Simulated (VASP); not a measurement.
# CaAl2B2: single point with r2SCAN

The system is CaAl2B2.

```
CELL_PARAMETERS angstrom
0.00000 3.90504 0.00000
3.90504 0.00000 0.00000
1.95252 1.95252 -5.02735
ATOMIC_POSITIONS crystal
B 0.38767 0.38767 0.22466
B 0.61233 0.61233 0.77534
Ca 0.00000 0.00000 0.00000
Al 0.75000 0.25000 0.50000
Al 0.25000 0.75000 0.50000
```

* Program: VASP 6.6.1
* Task: single point
* Functional: r2SCAN
* Potentials or basis: VASP PAW PBE potentials, release 64 (B, Ca_sv, Al)
* Cutoff: 550 eV
* k mesh: 6 × 6 × 6
* Occupations: gaussian, width 0.0172 eV
* Spin: no spin polarisation
* Dipole correction: no
* Further INCAR settings: ALGO = Normal; EDIFF = 1e-06; NBANDS = 19

```
Pressure               : -11.7 GPa
Largest force          : 0.055 eV/Å
Band gap on the k mesh : zero (bands 11 and 12 overlap by 0.91 eV)
```

Forces on the atoms (eV/Å):
```
B    0.000  0.000 -0.055
B    0.000  0.000  0.055
Ca   0.000  0.000  0.000
Al   0.000  0.000  0.000
Al   0.000  0.000  0.000
```

Stress tensor (GPa, compression positive):
```
 -9.33   0.00   0.00
  0.00  -9.33   0.00
  0.00   0.00 -16.43
```

Levels at points of the mesh, in eV from the Fermi level:
```
           k point  band 7  band 8  band 9  band 10  band 11  band 12  band 13  band 14  band 15  band 16
(0.00, 0.00, 0.00)   -5.32   -2.65   -2.65    -0.51    -0.51     0.19     0.83     1.39     3.70     4.39
(0.50, 0.00, 0.00)   -5.36   -4.81   -1.81    -1.48    -0.54     0.25     2.28     2.38     2.60     4.57
(0.50, 0.50, 0.00)   -6.06   -5.91   -4.07    -3.19    -2.43     0.18     1.25     2.89     4.63     5.56
(0.00, 0.00, 0.50)   -2.85   -2.85   -1.78    -0.31    -0.27     0.35     0.35     1.42     4.65     4.69
```

Run time: 5 min on 1 thread of Intel(R) Xeon(R) Processor (Emerald Rapids), with other jobs on the host, peak memory 0.24 GiB.

Caveat: the stress differs along the axes, from -16 to -9 GPa; the PAW data sets were made with another functional, which shifts forces and pressure a little.
